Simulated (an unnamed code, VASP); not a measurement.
**MoS2: VASP beside the unnamed code**

```
CELL_PARAMETERS angstrom
3.19224 0.00000 0.00000
-1.59612 2.76456 0.00000
0.00000 0.00000 13.37829
ATOMIC_POSITIONS crystal
Mo 0.66667 0.33333 0.25000
Mo 0.33333 0.66667 0.75000
S 0.66667 0.33333 0.63308
S 0.33333 0.66667 0.36692
S 0.66667 0.33333 0.86692
S 0.33333 0.66667 0.13308
```

Alike in both runs: task relaxation of cell and atoms; functional PBE; dispersion D3(BJ); k mesh 12 × 12 × 2; occupations gaussian, width 0.02 eV; no spin polarisation.

|  | VASP | unnamed code |
| --- | --- | --- |
| version | VASP 6.6.1 | unnamed code |
| potentials or method | VASP PAW PBE potentials, release 64 (Mo_sv, S) | scalar-relativistic, plane waves, PAW |
| plane-wave cutoff (eV) | 600 | 420 |
| valence electrons in the cell | 52 | 52 |

The unnamed code gave:

| Quantity | Value |
| --- | --- |
| gap on the k mesh at the Fermi level, each at its own relaxed structure (eV) | 0.79 |
| relaxed volume (Å³/atom) | 17.31 |
| relaxed length of the cell vector where the two differ most in proportion (Å) | 3.149 |

Question: What did VASP give for the same quantities?

Answer: gap on the k mesh at the Fermi level, each at its own relaxed structure (eV): 0.80; relaxed volume (Å³/atom): 17.31; relaxed length of the cell vector where the two differ most in proportion (Å): 3.149.

Cost of the runs:

- unnamed code: 7.6 s of wall time on 4 threads of an Intel Xeon 6975P-C (Granite Rapids), started by `dft run input.yaml --threads 4 --pin off --max-ram 10240MiB --backend cpu --events-out ev --progress --plain --runs-dir out`.

Each run was timed once on a shared host, so it is rough. The unnamed code's time covers its whole relaxation, of 7 steps. The unnamed code was a development build. These times show the scale of the cost.
